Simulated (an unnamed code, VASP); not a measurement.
## One calculation of Y, two programs

Contents of INCAR:

```
SYSTEM = Y
  ALGO = Normal
  EDIFF = 1E-6
  ENCUT = 520
  GGA = PE
  ISIF = 2
  ISMEAR = -1
  LASPH = .True.
  LCHARG = .True.
  LELF = .True.
  LREAL = .False.
  LVHAR = .True.
  LWAVE = .False.
  NBANDS = 18
  NELM = 60
  PREC = Accurate
  SIGMA = 0.1
```

The input KPOINTS:

```
k-points
0
Gamma
  11 11 11
  0 0 0
```

POSCAR

```
Y
1.0
    0.0000000000      2.7183112948      2.7183112948
    2.7183112948      0.0000000000      2.7183112948
    2.7183112948      2.7183112948      0.0000000000
Y
2
Direct
   -0.1250000000     -0.1250000000     -0.1250000000
    0.1250000000      0.1250000000      0.1250000000
```

Input for the unnamed code:

```yaml
crystal:
  lattice:
    - [0.0, 2.7183112948, 2.7183112948]
    - [2.7183112948, 0.0, 2.7183112948]
    - [2.7183112948, 2.7183112948, 0.0]
  atoms:
    - { symbol: "Y", position: [-0.125, -0.125, -0.125] }
    - { symbol: "Y", position: [0.125, 0.125, 0.125] }
kpoints:
  mp_grid: { grid: [11, 11, 11] }
scf:
  occupations: { method: fermi_dirac, width: 0.1 }
hamiltonian:
  xc: pbe
  pseudopotentials: { kind: nc }
output:
  forces: true
  stress: true
  eigenvalues: true
```

Change from the starting cell: volume scaled by 0.45, norm-conserving files.

Alike in both runs: task single point; functional PBE; k mesh 11 × 11 × 11; occupations fermi-dirac, width 0.1 eV; no spin polarisation.

```csv
,VASP,unnamed code
version,VASP 6.6.1,unnamed code
potentials or method,"VASP PAW PBE potentials, release 64 (Y_sv)",scalar-relativistic
plane-wave cutoff (eV),520,980
valence electrons in the cell,22,22
```

|  | VASP | unnamed code | unnamed code less VASP |
| --- | --- | --- | --- |
| pressure (GPa) | 42.0 | 42.1 | +0.07 |

Both programs put the cell under a high pressure, so it lies far from rest at this level. The functional is the same, so the differences come from potentials, cutoffs and numerics.

Time and hardware:

- unnamed code: 7.7 s of wall time on 1 thread of an Arm Neoverse V1, started by `dft run input.yaml --threads 1 --pin off --max-ram 2048MiB --backend cpu --events-out ev --progress --plain --runs-dir out`.

Each run was timed once on a shared host, so it is rough. A run may also have computed things that aren't shown. The unnamed code was a development build. These times show the scale of the cost.
